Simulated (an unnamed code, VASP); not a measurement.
One calculation of SrC2, two programs

INCAR

```
SYSTEM = SrC2
PREC = Accurate
ENCUT = 520
EDIFF = 1E-6
ISMEAR = -1
SIGMA = 0.05
LREAL = .False.
LASPH = .True.
NELM = 60
ALGO = Normal
ISIF = 2
LWAVE = .False.
LCHARG = .False.
GGA = CA
NBANDS = 16
```

Contents of KPOINTS:

```
regular mesh
0
Gamma
  12 12 12
  0 0 0
```

POSCAR

```
SrC2
1.0
   -1.6948643132      1.6948643132      2.9903036955
    1.6948643132     -1.6948643132      2.9903036955
    1.6948643132      1.6948643132     -2.9903036955
Sr C
1 2
Direct
    0.0000000000      0.0000000000      0.0000000000
    0.3969649386      0.3969649386      0.0000000000
    0.6030350614      0.6030350614      0.0000000000
```

Input for the unnamed code:

```yaml
crystal:
  lattice:
    - [-1.6948643132, 1.6948643132, 2.9903036955]
    - [1.6948643132, -1.6948643132, 2.9903036955]
    - [1.6948643132, 1.6948643132, -2.9903036955]
  atoms:
    - { symbol: Sr, position: [0.0, 0.0, 0.0] }
    - { symbol: C, position: [0.3969649386, 0.3969649386, 0.0] }
    - { symbol: C, position: [0.6030350614, 0.6030350614, 0.0] }
kpoints:
  mp_grid: { grid: [12, 12, 12] }
  band_path:
    path:
      - [0.0, 0.0, 0.0]
      - [0.0, 0.0, 0.5]
      - [0.25, 0.25, 0.25]
      - [0.0, 0.5, 0.0]
      - [0.0, 0.0, 0.0]
      - [0.5, 0.5, -0.5]
      - [0.3303117861, 0.6696882139, -0.3303117861]
      - [-0.3303117861, 0.3303117861, 0.3303117861]
      - [0.0, 0.0, 0.0]
    npoints: 6
scf:
  occupations: { method: fermi_dirac, width: 0.05 }
hamiltonian:
  xc: lda
  pseudopotentials: { kind: paw }
output:
  forces: true
  stress: true
  eigenvalues: true
  populations: true
```

Change from the starting cell: volume scaled by 0.6, PAW files.

Alike in both runs: task single point; functional LDA; k mesh 12 × 12 × 12; occupations fermi-dirac, width 0.05 eV; no spin polarisation.

```csv
,VASP,unnamed code
version,VASP 6.6.1,unnamed code
potentials or method,"VASP PAW LDA potentials, release 64 (Sr_sv, C)","PAW with the unnamed code's default frozen-core files, scalar-relativistic"
plane-wave cutoff (eV),520,420
valence electrons in the cell,18,18
```

The unnamed code gave:

| Item | Value |
| --- | --- |
| pressure (GPa) | 62.7 |
| traceless stress, the component that is largest in VASP (GPa) | 0.26 |
| rms of the force components (eV/Å) | 0.002 |

Problem. What did VASP give for the same quantities?

Solution. Pressure (GPa): 64.4; traceless stress, the component that is largest in VASP (GPa): 0.55; rms of the force components (eV/Å): 0.063.

LDA's correlation is that of Perdew and Zunger in VASP and of Perdew and Wang (1992) in the unnamed code. Atom by atom the forces differ by 0.061 eV/Å (rms over components). Both programs put the cell under a high pressure, so it lies far from rest at this level.

Noted on VASP's run: the cell as given lies far from equilibrium.

How long it took:

|  | unnamed code | VASP |
| --- | --- | --- |
| wall time | 5.2 s | not given |
| run on | 1 thread | 1 core |
| processor | Arm Neoverse V2 | Intel Xeon Platinum 8488C (Sapphire Rapids) |
| launch command | `dft run input.yaml --threads 1 --pin off --max-ram 3072MiB --backend cpu --events-out ev --progress --plain --runs-dir out` | `mpirun -np 1 vasp_std > vasp.out` |

Each time is that of a single run on a host shared with other jobs, which can slow it. A time includes anything else that the run computed. The unnamed code was a development build.
